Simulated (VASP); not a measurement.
Here is a VASP 6.6.1 calculation.

File POSCAR:

```
VO2
1.0
    4.5170000000      0.0000000000      0.0000000000
    0.0000000000      4.5170000000      0.0000000000
    0.0000000000      0.0000000000      2.8720000000
O V
4 2
Direct
    0.3000000000      0.3000000000      0.0000000000
    0.2000000000      0.8000000000      0.5000000000
    0.7000000000      0.7000000000      0.0000000000
    0.8000000000      0.2000000000      0.5000000000
    0.0000000000      0.0000000000      0.0000000000
    0.5000000000      0.5000000000      0.5000000000
```

File INCAR.step1:

```
SYSTEM = VO2
PREC = Accurate ; ENCUT = 660
ISMEAR = -1 ; SIGMA = 0.03
LREAL = .FALSE. ; LASPH = .TRUE.
NELM = 200 ; ISPIN = 2
MAGMOM = 0 0 0 0 1.285 1.285 ; NUPDOWN = 2.57
LMAXMIX = 4 ; LDAU = .TRUE.
LDAUTYPE = 2 ; LDAUL = -1 2
LDAUU = 0 1.9 ; LDAUJ = 0 0
NBANDS = 38 ; GGA = PE
ALGO = Normal ; EDIFF = 1E-5
LWAVE = .TRUE. ; LCHARG = .FALSE.
GGA_COMPAT = .FALSE.
```

Contents of INCAR.step2:

```
SYSTEM = VO2
PREC = Accurate ; ENCUT = 660
EDIFF = 1E-6 ; ISMEAR = -1
SIGMA = 0.03 ; LREAL = .FALSE.
LASPH = .TRUE. ; NELM = 200
ALGO = Normal ; ISIF = 2
LWAVE = .FALSE. ; LCHARG = .TRUE.
ISPIN = 2 ; MAGMOM = 0 0 0 0 1.285 1.285
LORBIT = 11 ; NUPDOWN = 2.57
LMAXMIX = 4 ; LDAU = .TRUE.
LDAUTYPE = 2 ; LDAUL = -1 2
LDAUU = 0 1.9 ; LDAUJ = 0 0
LDAUPRINT = 1 ; METAGGA = R2SCAN
LMIXTAU = .TRUE. ; LELF = .TRUE.
LVHAR = .TRUE. ; NBANDS = 38
ISTART = 1 ; GGA_COMPAT = .FALSE.
```

File KPOINTS:

```
Automatic mesh
0
G
  4 4 6
  0 0 0
```

Potentials or basis: VASP PAW PBE potentials, release 64 (O, V_sv).

Command:

```sh
$ cat potpaw_PBE.64/O/POTCAR potpaw_PBE.64/V_sv/POTCAR > POTCAR
$ cp INCAR.step1 INCAR
$ mpirun -np 1 vasp_std > vasp.out
$ cp INCAR.step2 INCAR
$ mpirun -np 1 vasp_std > vasp.out
```

Q: Estimate the largest force.

A: 0.546 eV/Å.

Q: What does it give for the pressure?

A: 7.1 GPa.

Stress tensor (GPa, compression positive):
```
5.91 0.00 0.00
0.00 5.91 0.00
0.00 0.00 9.34
```

Caveat: the k points lie up to 0.36 Å⁻¹ apart; the PAW data sets were made with another functional, which shifts forces and pressure a little; the total moment is fixed, so each spin has its own Fermi level and the state may be an excited one. The state reached can hang on the start; a lower one may exist.

A run of the r2SCAN+U single point behind this (6 atoms in its input) took 5 min (wall time) on one MPI rank of Intel Xeon 6975P-C (Granite Rapids). The host was shared with other jobs, which can slow a run.
